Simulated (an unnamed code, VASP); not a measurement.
**One calculation of CuI, two programs**

```xyz
2
Lattice="-0.0181 3.0090 3.0090 3.0090 -0.0181 3.0090 3.0090 3.0090 -0.0181" Properties=species:S:1:pos:R:3 pbc="T T T"
Cu   -0.0040   -0.0040   -0.0040
I     1.5040    1.5040    1.5040
```

Change from the starting cell: epitaxial_111 strain +0.5%.

Alike in both runs: task single point; functional r2SCAN; k mesh 8 × 8 × 8; no spin polarisation.

|  | VASP | unnamed code |
| --- | --- | --- |
| version | VASP 6.6.1 | unnamed code |
| potentials or method | VASP PAW PBE potentials, release 64 (Cu, I) | plane waves, PAW |
| plane-wave cutoff (eV) | 520 | 500 |
| occupations | gaussian, width 0.01 eV | fixed |
| valence electrons in the cell | 18 | 36 |

```csv
,VASP,unnamed code,unnamed code less VASP
gap on the k mesh at the Fermi level (eV),1.65,1.64,-0.004
pressure (GPa),-0.3,-0.3,+0.02
"traceless stress, the component that is largest in VASP (GPa)",0.14,0.14,-0.002
```

VASP's potentials were made for PBE, not for r2SCAN. VASP's potentials hold 18 valence electrons a cell and the unnamed code's 36, so a difference there can come from the potentials and not from the codes.

Spin-orbit coupling is off throughout.

Run times:

|  | VASP | unnamed code |
| --- | --- | --- |
| wall time | not given | 23 s |
| run on | 1 core | 2 threads |
| processor | Intel Xeon 8259CL | not recorded |
| launch command | `mpirun -np 1 vasp_std > vasp.out` | `dft run input.yaml --threads 2 --pin off --max-ram 2211MiB --backend cpu --events-out ev --progress --plain --runs-dir out` |

Each time is that of a single run on a host shared with other jobs, which can slow it. A time includes anything else that the run computed. The unnamed code was a development build. These times show the scale of the cost.
